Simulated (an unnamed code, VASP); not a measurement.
# One calculation of Rb, two programs

Contents of INCAR:

```
PREC = Accurate
ENCUT = 520
EDIFF = 1E-6
ISMEAR = -1
SIGMA = 0.08
LREAL = F
LASPH = T
NELM = 80
ALGO = Normal
ISIF = 2
LWAVE = F
LCHARG = T
GGA = PE
LELF = T
LVHAR = T
NBANDS = 16
```

KPOINTS

```
Automatic mesh
0
Gamma
  9 9 9
```

POSCAR

```
Rb
1.0
   -4.2020202351      4.2020202351      2.2664341177
    4.2020202351     -4.2020202351      2.2664341177
    4.2020202351      4.2020202351     -2.2664341177
Rb
2
Direct
   -0.3750000000     -0.1250000000     -0.2500000000
    0.3750000000      0.1250000000      0.2500000000
```

Input for the unnamed code:

```yaml
crystal:
  lattice:
    - [-4.2020202351, 4.2020202351, 2.2664341177]
    - [4.2020202351, -4.2020202351, 2.2664341177]
    - [4.2020202351, 4.2020202351, -2.2664341177]
  atoms:
    - { symbol: Rb, position: [-0.375, -0.125, -0.25] }
    - { symbol: Rb, position: [0.375, 0.125, 0.25] }
kpoints:
  mp_grid: { grid: [9, 9, 9] }
scf:
  occupations: { method: fermi_dirac, width: 0.08 }
hamiltonian:
  xc: pbe
  pseudopotentials: { kind: all_electron, lapw: { basis_error: 0.001 } }
output:
  forces: true
  stress: true
  eigenvalues: true
  populations: true
```

Change from the starting cell: volume scaled by 0.84, LAPW.

Alike in both runs: task single point; functional PBE; k mesh 9 × 9 × 9; occupations fermi-dirac, width 0.08 eV; no spin polarisation.

```csv
,VASP,unnamed code
version,VASP 6.6.1,unnamed code
potentials or method,"VASP PAW PBE potentials, release 64 (Rb_sv), cutoff 520 eV","all-electron LAPW, scalar-relativistic"
```

|  | VASP | unnamed code | unnamed code less VASP |
| --- | --- | --- | --- |
| pressure (GPa) | 0.6 | 0.6 | 0.00 |

The unnamed code ran all-electron here, and VASP with PAW potentials.

Run times:

- unnamed code: 13 s of wall time on 1 thread of an Arm Neoverse V1, started by `dft run input.yaml --threads 1 --pin off --max-ram 2048MiB --backend cpu --events-out ev --progress --plain --runs-dir out`.

Each time is that of a single run on a host shared with other jobs, which can slow it. A time includes anything else that the run computed. The unnamed code was a development build.
